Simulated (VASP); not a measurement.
Cd3SnO: single point with PBE

Cd3SnO:

```xyz
5
Lattice="-2.1634 2.9978 4.7726 2.1634 -2.9978 4.7726 2.1634 2.9978 -4.7726" Properties=species:S:1:pos:R:3 pbc="T T T"
Cd    0.0000    0.0000    1.8199
Cd    0.0000    0.0000    7.7253
Cd    2.1634    0.0000    0.0000
Sn    0.0000    0.0000    4.7726
O     0.0000    2.9978    0.0000
```

The cell was generated, and may not be a known phase.

```
Program             : VASP 6.6.1
Task                : single point
Functional          : PBE
Potentials or basis : VASP PAW PBE potentials, release 64 (Cd, Sn_d, O)
Cutoff              : 600 eV
k mesh              : 3 × 3 × 3
Occupations         : gaussian, width 0.15 eV
Spin                : no spin polarisation
```

- Pressure: 0.0 GPa
- Largest force: 0.046 eV/Å
- Band gap on the k mesh: zero (bands 28 and 29 overlap by 1.48 eV)

Forces on the atoms (eV/Å):
```
Cd   0.000  0.000  0.046
Cd   0.000  0.000 -0.046
Cd   0.000  0.000  0.000
Sn   0.000  0.000  0.000
O    0.000  0.000  0.000
```

Stress tensor (GPa, compression positive):
```
 0.05  0.00  0.00
 0.00 -0.17  0.00
 0.00  0.00  0.05
```

Levels at points of the mesh, in eV from the Fermi level:
```csv
k point,band 24,band 25,band 26,band 27,band 28,band 29,band 30,band 31,band 32,band 33
"(0.00, 0.00, 0.00)",-2.86,-2.73,-2.56,-1.07,0.46,0.74,0.97,1.28,3.55,4.32
```

It took 60 s on 1 thread of Intel Xeon 8481C (shared host), peak memory 0.34 GiB.

Caveat: the k points lie up to 0.53 Å⁻¹ apart, too coarse for converged energies and pressures of a metal; spin-orbit coupling is left out, which moves the levels of the heavy elements.
